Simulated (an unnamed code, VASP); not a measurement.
**PbO in VASP and in the unnamed code**

```
Pb O
1.0
     4.05038    0.00000    0.00000
     0.00000    4.05038    0.00000
     0.00000    0.00000    5.01323
Pb O
2 2
Cartesian
  0.0000 2.0252 1.1919
  2.0252 0.0000 3.8213
  0.0000 0.0000 0.0000
  2.0252 2.0252 0.0000
```

Alike in both runs: task relaxation of cell and atoms; functional PBE; dispersion D3(BJ); k mesh 8 × 8 × 6; occupations gaussian, width 0.02 eV; no spin polarisation.

|  | VASP | unnamed code |
| --- | --- | --- |
| version | VASP 6.6.1 | unnamed code |
| potentials or method | VASP PAW PBE potentials, release 64 (Pb_d, O), cutoff 600 eV | scalar-relativistic, all-electron LAPW |

|  | VASP | unnamed code | unnamed code less VASP |
| --- | --- | --- | --- |
| gap on the k mesh at the Fermi level, each at its own relaxed structure (eV) | 1.24 | 1.26 | +0.022 |
| relaxed volume (Å³/atom) | 20.19 | 20.31 | +0.115 |
| relaxed length of the cell vector where the two differ most in proportion (Å) | 4.961 | 4.988 | +0.0276 |

The unnamed code ran all-electron here, and VASP with PAW potentials. The unnamed code's warnings: relaxed geometry near dispersion switch.

Spin-orbit coupling is off throughout.

Time and hardware:

|  | VASP | unnamed code |
| --- | --- | --- |
| wall time | not given | 6.7 min |
| run on | 1 core | 1 thread |
| processor | virtual AMD Turin | Arm Neoverse V2 |
| launch command | `mpirun -np 1 vasp_std > vasp.out` | `dft run input.yaml --threads 1 --pin off --max-ram 3072MiB --backend cpu --events-out ev --progress --plain --runs-dir out` |

Each time is that of a single run on a host shared with other jobs, which can slow it. The unnamed code's time covers its whole relaxation, of 4 steps. The unnamed code was a development build.
